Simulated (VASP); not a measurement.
Input of a VASP 6.6.1 run:

Contents of INCAR:

```
PREC = Accurate ; ENCUT = 400
EDIFF = 1E-6 ; ISMEAR = 0
SIGMA = 0.05 ; LREAL = F
LASPH = T ; NELM = 120
ALGO = Normal ; ISIF = 2
LWAVE = F ; LCHARG = F
LDIPOL = T ; IDIPOL = 3
DIPOL = 0.5 0.5 0.473 ; GGA = PE
IVDW = 12 ; NBANDS = 58
GGA_COMPAT = F ; NELMDL = -8
```

KPOINTS

```
regular mesh
0
Gamma
  12 12 1
```

File POSCAR:

```
TaSe2
1.0
    3.4268859555      0.0000000003      0.0000000000
   -1.7134429780      2.9677702932      0.0000000000
    0.0000000000      0.0000000000     70.7241581485
Se Ta
8 4
Direct
    0.3333333333      0.6666666667      0.3145103987
    0.3333333333      0.6666666667      0.3620702104
    0.6666666667      0.3333333333      0.4045178427
    0.6666666667      0.3333333333      0.4520005499
    0.3333333333      0.6666666667      0.4942695775
    0.3333333333      0.6666666667      0.5417522847
    0.6666666667      0.3333333333      0.5841999170
    0.6666666667      0.3333333333      0.6317597286
    0.6666666667      0.3333333333      0.3383841406
    0.3333333333      0.6666666667      0.4282731716
    0.6666666667      0.3333333333      0.5179969558
    0.3333333333      0.6666666667      0.6078859868
```

Potentials or basis: VASP PAW PBE potentials, release 64 (Se, Ta_pv).

Command:

```console
$ cat potpaw_PBE.64/Se/POTCAR potpaw_PBE.64/Ta_pv/POTCAR > POTCAR
$ mpirun -np 1 vasp_std > vasp.out
```

Predict the band gap on the k mesh.

zero (bands 46 and 47 overlap by 1.18 eV).

Estimate the dispersion energy per atom.

-0.415 eV.

Predict the largest force.

0.037 eV/Å.

Forces in eV/Å, atoms in the order of the input:
```
Se   0.000  0.000 -0.035
Se   0.000  0.000  0.037
Se   0.000  0.000 -0.034
Se   0.000  0.000  0.034
Se   0.000  0.000 -0.034
Se   0.000  0.000  0.034
Se   0.000  0.000 -0.037
Se   0.000  0.000  0.035
Ta   0.000  0.000 -0.002
Ta   0.000  0.000  0.000
Ta   0.000  0.000  0.000
Ta   0.000  0.000  0.002
```

Caveat: spin-orbit coupling is left out, which moves the levels of the heavy elements.

Run time: the PBE+D3(BJ) single point behind this (12 atoms in its input) needed 35 min of wall time on one MPI rank of Intel Xeon Platinum 8375C (Ice Lake). The host was shared with other jobs, which can slow a run.
